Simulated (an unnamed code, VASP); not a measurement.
**WS2 in VASP and in the unnamed code**

The input INCAR:

```
SYSTEM = WS2
PREC = Accurate ; ENCUT = 520
EDIFF = 1E-6 ; ISMEAR = 0
SIGMA = 0.02 ; LREAL = .FALSE.
LASPH = .TRUE. ; NELM = 100
ALGO = Normal ; ISIF = 2
LWAVE = .FALSE. ; LCHARG = .FALSE.
LDIPOL = .TRUE. ; IDIPOL = 3
DIPOL = 0.5 0.5 0.500 ; GGA = PE
IVDW = 12 ; NBANDS = 20
```

The input KPOINTS:

```
Automatic mesh
0
G
  12 12 1
  0 0 0
```

The input POSCAR:

```
WS2
1.0
    3.1600000000      0.0000000000      0.0000000000
   -1.5800000000      2.7366402760      0.0000000000
    0.0000000000      0.0000000000     32.2910878415
S W
2 1
Direct
    0.3333333333      0.6666666667      0.4499303862
    0.3333333333      0.6666666667      0.5500818589
    0.6666666667      0.3333333333      0.5000061202
```

Input for the unnamed code:

```yaml
crystal:
  lattice:
    - [3.16, 0.0, 0.0]
    - [-1.58, 2.736640276, 0.0]
    - [0.0, 0.0, 32.2910878415]
  atoms:
    - { symbol: S, position: [0.3333333333, 0.6666666667, 0.4499303862] }
    - { symbol: W, position: [0.6666666667, 0.3333333333, 0.5000061202] }
    - { symbol: S, position: [0.3333333333, 0.6666666667, 0.5500818589] }
  periodic: [true, true, false]
basis:
  ecutwfc: 420
kpoints:
  mp_grid: { grid: [12, 12, 1] }
hamiltonian:
  xc: pbe
  pseudopotentials: { kind: paw, paw: { folder: soft_1 } }
  dispersion: d3bj
scf:
  occupations: { method: gaussian, width: 0.02 }
output:
  forces: true
  stress: true
  eigenvalues: true
```

Alike in both runs: task single point; functional PBE; dispersion D3(BJ); k mesh 12 × 12 × 1; occupations gaussian, width 0.02 eV; no spin polarisation.

|  | VASP | unnamed code |
| --- | --- | --- |
| version | VASP 6.6.1 | unnamed code |
| potentials or method | VASP PAW PBE potentials, release 64 (S, W_sv) | scalar-relativistic, plane waves, PAW |
| plane-wave cutoff (eV) | 520 | 420 |
| valence electrons in the cell | 26 | 26 |

|  | VASP | unnamed code | unnamed code less VASP |
| --- | --- | --- | --- |
| gap on the k mesh at the Fermi level (eV) | 1.83 | 1.83 | +0.002 |
| least direct gap on the mesh (eV) | 2.02 | 2.02 | -0.002 |
| rms of the force components (eV/Å) | 0.364 | 0.365 | +0.0014 |

Spin-orbit coupling is off throughout.

Run times:

|  | VASP | unnamed code |
| --- | --- | --- |
| wall time | not given | 11 s |
| run on | 1 core | 1 thread |
| processor | AMD EPYC 7R13 (Zen 3) | Arm Neoverse V2 |
| launch command | `mpirun -np 1 vasp_std > vasp.out` | `dft run input.yaml --threads 1 --pin off --max-ram 3072MiB --backend cpu --events-out ev --progress --plain --runs-dir out` |

Each run was timed once on a shared host, so it is rough. A time includes anything else that the run computed. The unnamed code was a development build.
